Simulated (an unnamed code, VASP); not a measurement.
## MgCdO: VASP beside the unnamed code

```
Mg Cd O
1.0
     3.77915    0.00000    0.00000
    -1.88957    3.27284    0.00000
     0.00000    0.00000    3.70049
Mg Cd O
1 1 1
Direct
  0.00000 0.00000 0.50000
  0.33333 0.66667 0.00000
  0.66667 0.33333 0.00000
```

Change from the starting cell: species swapped into the TbNiAs type (P-6m2, No. 187).

Alike in both runs: task relaxation of cell and atoms; functional PBE; k mesh 6 × 6 × 6; occupations gaussian, width 0.1 eV; no spin polarisation.

|  | VASP | unnamed code |
| --- | --- | --- |
| version | VASP 6.6.1 | unnamed code |
| potentials or method | VASP PAW PBE potentials, release 64 (Mg_sv, Cd_sv_GW, O_h) | scalar-relativistic, plane waves, PAW |
| plane-wave cutoff (eV) | 1340 | 420 |
| valence electrons in the cell | 36 | 36 |

```csv
,VASP,unnamed code,unnamed code less VASP
"gap on the k mesh at the Fermi level, each at its own relaxed structure (eV)",none,none,-
relaxed volume (Å³/atom),17.08,17.22,+0.138
relaxed length of the cell vector where the two differ most in proportion (Å),3.824,3.896,+0.0722
```

A gap of «none» marks a metal or a gap that the smearing closes.

How long it took:

|  | VASP | unnamed code |
| --- | --- | --- |
| wall time | not given | 8.2 s |
| run on | 1 core | 1 thread |
| processor | Intel Xeon Platinum 8488C (Sapphire Rapids) | Intel Xeon 6975P-C (Granite Rapids) |
| launch command | `mpirun -np 1 vasp_std > vasp.out` | `dft run input.yaml --threads 1 --pin off --max-ram 2560MiB --backend cpu --events-out ev --progress --plain --runs-dir out` |

Each time is that of a single run on a host shared with other jobs, which can slow it. The unnamed code's time covers its whole relaxation, of 5 steps. The unnamed code was a development build. These times show the scale of the cost.
